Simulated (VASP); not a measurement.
# H20CO9 in VASP: a series of runs

The runs below take H20CO9 through single point, with PBE.

Program: VASP 6.6.1. These are calculated values, not measurements. Logs are shortened: lines on timing, memory, paths and dates and some standing lists are left out, and cuts for length are marked.

## 1. The cell of the first run

The cell holds a disordered packing, 30 atoms: a = 6.746 Å, b = 6.746 Å, c = 6.746 Å, α = 90.00°, β = 90.00°, γ = 90.00°.

## 2. Single point, PBE

INCAR reads:

```
PREC     = Accurate       # precision mode
ENCUT    = 520            # plane-wave cutoff, eV
EDIFF    = 1E-6           # SCF threshold, eV
ISMEAR   = -1             # smearing method
SIGMA    = 0.02           # smearing width, eV
LREAL    = F              # projectors in reciprocal space
LASPH    = T              # aspherical terms in the spheres
NELM     = 120            # most SCF steps
ALGO     = Normal         # electronic algorithm
ISIF     = 2              # what is computed and relaxed
LWAVE    = F              # write WAVECAR
LCHARG   = F              # write CHGCAR
GGA      = PE             # functional
NBANDS   = 60             # bands
GGA_COMPAT= F
```

KPOINTS reads:

```
regular mesh
0
Gamma
  1 1 1
```

POSCAR reads:

```
H20CO9
1.0
    6.7459970000      0.0000000000      0.0000000000
    0.0000000000      6.7459970000      0.0000000000
    0.0000000000      0.0000000000      6.7459970000
O H C
9 20 1
Direct
    0.6050995872      0.5194487931      0.7307889405
    0.5489329450      0.4999112807      0.1642751991
    0.1887489722      0.4288024439      0.7080495292
    0.4243553622      0.7417435851      0.4532762170
    0.6556184356     -0.0842277279      0.0247257744
    0.9153428322      0.9820490581      0.3581531388
   -0.0500148458      0.3910467200      0.2442040813
    0.8378301977      0.1608657697      0.7452271325
    0.2251705715     -0.1224429836      0.0609843141
    0.6028167519      0.6486661645      0.6573527975
    0.4621703804      0.4618590847      0.7218651298
    0.5715241202      0.5506673068      0.0222947031
    0.5012157580      0.3690484891      0.1587459941
    0.1575452820      0.5233918722      0.6027871047
    0.0695671818      0.3414469351      0.6915805032
    0.4647200406      0.6540619570      0.3461311945
    0.4010526539      0.8543436945      0.3727099197
    0.7443080689     -0.0493033128      0.1306107904
    0.7257785617     -0.0161132595     -0.0844945528
    0.9307297350      1.1231846086      0.3329974798
    1.0076938961      0.9183964950      0.2661578415
    0.0059887367      0.4702788928      0.1358286996
   -0.1886600305      0.4246963051      0.2553959037
    0.7591020275      0.2699378609      0.7207385358
    0.8175366814      0.0861696203      0.6249187481
    0.0714497798      0.1367032923     -0.0248443633
    0.3640084631     -0.1580344610      0.0434331649
    0.3118293708      0.1578417542      0.1036318279
    0.2924697417      0.0933442455     -0.1528610226
    0.2231100903      0.0778535775     -0.0108360558
```

Potentials or basis: VASP PAW PBE potentials, release 64 (O, H, C).

Launch:

```console
cat potpaw_PBE.64/O/POTCAR potpaw_PBE.64/H/POTCAR potpaw_PBE.64/C/POTCAR > POTCAR
mpirun -np 1 vasp_gam > vasp.out
```

OUTCAR:

```text
PREC = Accurate
   ENCUT = 520
   EDIFF = 1E-6
   ISMEAR = -1
   LREAL = F
   LASPH = T
   NELM = 120
   ISIF = 2
   GGA = PE

 ion  position               nearest neighbor table
   1  0.605  0.519  0.731-  10 1.00  11 1.04
   2  0.549  0.500  0.164-  13 0.94  12 1.03
   3  0.189  0.429  0.708-  14 0.98  15 1.00
   4  0.424  0.742  0.453-  17 0.95  16 0.97
   5  0.656  0.916  0.025-  18 0.96  19 0.99
   6  0.915  0.982  0.358-  20 0.97  21 0.98
   7  0.950  0.391  0.244-  23 0.97  22 0.98
   8  0.838  0.161  0.745-  24 0.92  25 0.97
   9  0.225  0.878  0.061-  27 0.97  30 1.44
  10  0.603  0.649  0.657-   1 1.00
  11  0.462  0.462  0.722-   1 1.04
  12  0.572  0.551  0.022-   2 1.03
  13  0.501  0.369  0.159-   2 0.94
  14  0.158  0.523  0.603-   3 0.98
  15  0.070  0.341  0.692-   3 1.00
[... 12 lines left out ...]
  28  0.312  0.158  0.104-  30 1.12
  29  0.292  0.093  0.847-  30 1.07
  30  0.223  0.078  0.989-  29 1.07  26 1.10  28 1.12   9 1.44

  LATTYP: Found a simple cubic cell.
 ALAT       =     6.7459970000

  Lattice vectors:

 A1 = (   6.7459970000,   0.0000000000,   0.0000000000)
 A2 = (   0.0000000000,   6.7459970000,   0.0000000000)
 A3 = (   0.0000000000,   0.0000000000,   6.7459970000)

Analysis of symmetry for initial positions (statically):
=====================================================================
 Subroutine PRICEL returns:
 Original cell was already a primitive cell.

 Routine SETGRP: Setting up the symmetry group for a
 simple cubic supercell.

 Subroutine GETGRP returns: Found  1 space group operations
 (whereof  1 operations were pure point group operations)
 out of a pool of 48 trial point group operations.

The static configuration has the point symmetry C_1 .

Analysis of symmetry for dynamics (positions and initial velocities):
=====================================================================
 Subroutine PRICEL returns:
 Original cell was already a primitive cell.

 Routine SETGRP: Setting up the symmetry group for a
 simple cubic supercell.

 Subroutine GETGRP returns: Found  1 space group operations
 (whereof  1 operations were pure point group operations)
 out of a pool of 48 trial point group operations.

The dynamic configuration has the point symmetry C_1 .

 Subroutine INISYM returns: Found  1 space group operations
[... 130 lines left out ...]
   LREAL  =      F    real-space projection
   EDIFFG = 0.1E-04   stopping-criterion for IOM
   NSW    =      0    number of steps for IOM
   IBRION =     -1    ionic relax: 0-MD 1-quasi-New 2-CG
   NFREE  =      0    steps in history (QN), initial steepest desc. (CG)
   ISIF   =      2    stress and relaxation
   ISYM   =      2    0-nonsym 1-usesym 2-fastsym
   POTIM  = 0.5000    time-step for ionic-motion
   TEBEG  =    0.0;   TEEND  =   0.0 temperature during run
   PSTRESS=    0.0 pullay stress
   NELECT =      78.0000    total number of electrons
   NUPDOWN=      -1.0000    fix difference up-down
   EMIN   =  10.00;   EMAX   =-10.00  energy-range for DOS
   EFERMI =   0.00;   METHOD = LEGACY
   ISMEAR =    -1;   SIGMA  =   0.02  broadening in eV -4-tet -1-fermi 0-gaus
   EFERMI_NEDOS =   21; number of points for ismear=-14 and -15
   IALGO  =     38    algorithm
   IMIX   =      4    mixing-type and parameters
     AMIX     =   0.40;   BMIX     =  1.00
     AMIX_MAG =   1.60;   BMIX_MAG =  1.00
  volume/ion in A,a.u.               =      10.23        69.06
  Fermi-wavevector in a.u.,A,eV,Ry     =   1.036876  1.959412 14.627789  1.075112
  Thomas-Fermi vector in A             =   2.171288
   LORBIT       =      0    0 simple, 1 ext, 2 COOP (PROOUT), +10 PAW based schemes
   GGA     = PE    functional components
   LHFCALC =     F    Hartree Fock is set to
   AEXX    =    0.0000 exact exchange contribution
   IVDW    =     0    specifies the selected vdW correction
   LEPSILON=     F    determine dielectric tensor
   LRPA    =     F    only Hartree local field effects (RPA)
 non-spin polarized calculation
  energy-cutoff  :      520.00
  volume of cell :      307.00
 maximum number of plane-waves:      4145
 NGX is ok and might be reduce to    50

 number of electron      78.0000000 magnetization

 Free energy of the ion-electron system (eV)
  ---------------------------------------------------
  ext. energy  EPLUGINS =         0.00000000
  ---------------------------------------------------
  free energy    TOTEN  =      -146.34062092 eV

  energy without entropy =     -146.34062092  energy(sigma->0) =     -146.34062092

 E-fermi :  -2.6710     XC(G=0):  -6.7144

 val. band max:       -3.2189239825   @ k =   0.0000   0.0000   0.0000
 cond. band min:       1.0240459999   @ k =   0.0000   0.0000   0.0000
 fundamental gap:      4.2429699823
 Fermi energy:        -2.6710064615

 k-point     1 :       0.0000    0.0000    0.0000
  band No.  band energies     occupation
      1     -23.2014      2.00000
      2     -22.7307      2.00000
      3     -22.4970      2.00000
      4     -22.2986      2.00000
      5     -22.0917      2.00000
      6     -22.0462      2.00000
[... 43 lines left out ...]
     50       6.3748      0.00000
     51       6.5843      0.00000
 [bands above 51 left out]

------------------------ aborting loop because EDIFF is reached ----------------------------------------

  FORCE on cell =-STRESS in cart. coord.  units (eV):
  Direction    XX          YY          ZZ          XY          YZ          ZX
  --------------------------------------------------------------------------------------
  -------------------------------------------------------------------------------------
  Total        0.7876343      6.5230089      1.4988815     -3.9667591      1.0305141      0.7483477
  in kB        4.1105199     34.0423964      7.8223896    -20.7017936      5.3780657      3.9054906
  external PRESSURE =      15.3251020 kB  Pullay stress =       0.0000000 kB

 VOLUME and BASIS-vectors are now :
 -----------------------------------------------------------------------------
  energy-cutoff  :      520.00
  volume of cell :      307.00
      direct lattice vectors                 reciprocal lattice vectors
     6.745997000  0.000000000  0.000000000     0.148236058  0.000000000  0.000000000
     0.000000000  6.745997000  0.000000000     0.000000000  0.148236058  0.000000000
     0.000000000  0.000000000  6.745997000     0.000000000  0.000000000  0.148236058

 POSITION                                       TOTAL-FORCE (eV/Angst)
 -----------------------------------------------------------------------------------
      4.08200      3.50420      4.92990        -1.490382     -0.475645      0.187986
      3.70310      3.37240      1.10820         1.036670      2.135543     -1.121851
      1.27330      2.89270      4.77650        -1.189939     -0.343879     -0.650123
      2.86270      5.00380      3.05780         0.035076     -0.329103      0.879657
      4.42280      6.17780      0.16680        -0.223808     -0.004393     -0.927662
      6.17490      6.62490      2.41610        -0.442258     -0.242813      0.011894
[... 22 lines left out ...]
      1.97300      0.62970      5.71480         0.486919     -0.078993     -0.786652
      1.50510      0.52520      6.67290         0.014414      0.300627      1.318050
 -----------------------------------------------------------------------------------
    total drift:                               -0.000954      0.000687      0.001786

  FREE ENERGIE OF THE ION-ELECTRON SYSTEM (eV)
  ---------------------------------------------------
  free  energy   TOTEN  =      -146.3406209173 eV

  energy  without entropy=     -146.3406209173  energy(sigma->0) =     -146.34062092
```

OSZICAR:

```text
N       E                     dE             d eps       ncg     rms          rms(c)
DAV:   1     0.623703119302E+03    0.62370E+03   -0.42456E+04   120   0.120E+03
DAV:   2    -0.973589690436E+02   -0.72106E+03   -0.69422E+03   148   0.298E+02
DAV:   3    -0.160371431981E+03   -0.63012E+02   -0.62606E+02   144   0.946E+01
DAV:   4    -0.161397991872E+03   -0.10266E+01   -0.10237E+01   144   0.133E+01
DAV:   5    -0.161414024477E+03   -0.16033E-01   -0.16026E-01   144   0.164E+00    0.235E+01
DAV:   6    -0.147044000880E+03    0.14370E+02   -0.42675E+01   152   0.258E+01    0.930E+00
DAV:   7    -0.146567995853E+03    0.47601E+00   -0.20671E+00   144   0.532E+00    0.580E+00
DAV:   8    -0.146344982397E+03    0.22301E+00   -0.64278E-01   144   0.410E+00    0.914E-01
DAV:   9    -0.146333813208E+03    0.11169E-01   -0.10957E-01   152   0.147E+00    0.384E-01
DAV:  10    -0.146340182019E+03   -0.63688E-02   -0.20560E-02   128   0.568E-01    0.206E-01
DAV:  11    -0.146340091282E+03    0.90737E-04   -0.22704E-03   152   0.222E-01    0.110E-01
DAV:  12    -0.146340646995E+03   -0.55571E-03   -0.15170E-03   128   0.173E-01    0.354E-02
DAV:  13    -0.146340641230E+03    0.57651E-05   -0.16914E-04   152   0.649E-02    0.164E-02
DAV:  14    -0.146340627889E+03    0.13341E-04   -0.34825E-05   128   0.260E-02    0.960E-03
DAV:  15    -0.146340622144E+03    0.57453E-05   -0.52551E-06   128   0.126E-02    0.465E-03
DAV:  16    -0.146340620918E+03    0.12262E-05   -0.25637E-06   128   0.796E-03    0.186E-03
DAV:  17    -0.146340620917E+03    0.21100E-09   -0.35895E-07   120   0.329E-03
   1 F= -.14634062E+03 E0= -.14634062E+03  d E =-.143682E-11
```

stdout:

```text
POSCAR found type information on POSCAR O H C
 POSCAR found :  3 types and      30 ions
 scaLAPACK will be used
 -----------------------------------------------------------------------------
|                                                                             |
|                                                                             |
|     You have a (more or less) 'large supercell' and for larger cells it     |
|     might be more efficient to use real-space projection operators.         |
|     Therefore, try LREAL= Auto in the INCAR file.                           |
|     Mind: For very accurate calculation, you might also keep the            |
|     reciprocal projection scheme (i.e. LREAL=.FALSE.).                      |
|                                                                             |
 -----------------------------------------------------------------------------

 LDA part: xc-table for (Slater+PW92), standard interpolation
 POSCAR, INCAR and KPOINTS ok, starting setup
 FFT: planning ... GRIDC
 FFT: planning ... GRID_SOFT
 FFT: planning ... GRID
 WAVECAR not read
 entering main loop
```

Wall time 82 s (1 thread of Intel Xeon 8259CL, shared host); peak memory 0.32 GiB.

What came out:

```yaml
Free_energy: -146.3406 eV
Pressure: 1.5 GPa
Largest_force: 3.930 eV/Å
```

Forces in eV/Å, atoms in the order of the input:
```
O   -1.490 -0.476  0.188
O    1.037  2.136 -1.122
O   -1.190 -0.344 -0.650
O    0.035 -0.329  0.880
O   -0.224 -0.004 -0.928
O   -0.442 -0.243  0.012
O    0.929 -0.248  0.124
O    1.624 -2.171  0.317
O   -0.522 -0.123 -0.317
H   -0.471 -1.018  0.274
H    1.674  1.131 -0.141
H   -0.139 -0.791  1.204
H   -0.765 -1.556 -0.445
H    0.523  0.394  0.034
H    0.906 -0.039  0.552
H    0.376 -1.081 -0.342
H   -0.540  1.591 -0.350
H    0.316 -0.126  1.372
H   -0.467  0.004 -0.217
H    0.395  0.530 -0.338
H    0.420 -0.135  0.168
H   -0.313 -0.231  0.321
H   -0.685  0.619 -0.380
H   -2.162  3.281 -0.048
H    0.462 -0.895 -0.622
H    0.319 -0.321  0.378
H    0.302 -0.337  0.079
H   -0.409  0.560 -0.533
H    0.487 -0.079 -0.787
C    0.014  0.301  1.318
```

Levels at points of the mesh, in eV from the Fermi level:
```csv
k point,band 37,band 38,band 39,band 40,band 41,band 42
"(0.00, 0.00, 0.00)",-1.23,-1.11,-0.55,3.70,6.21,6.57
```

Caveat: the k points lie up to 0.93 Å⁻¹ apart, too coarse for converged energies, forces and pressures.

[end of part 1 of 2]
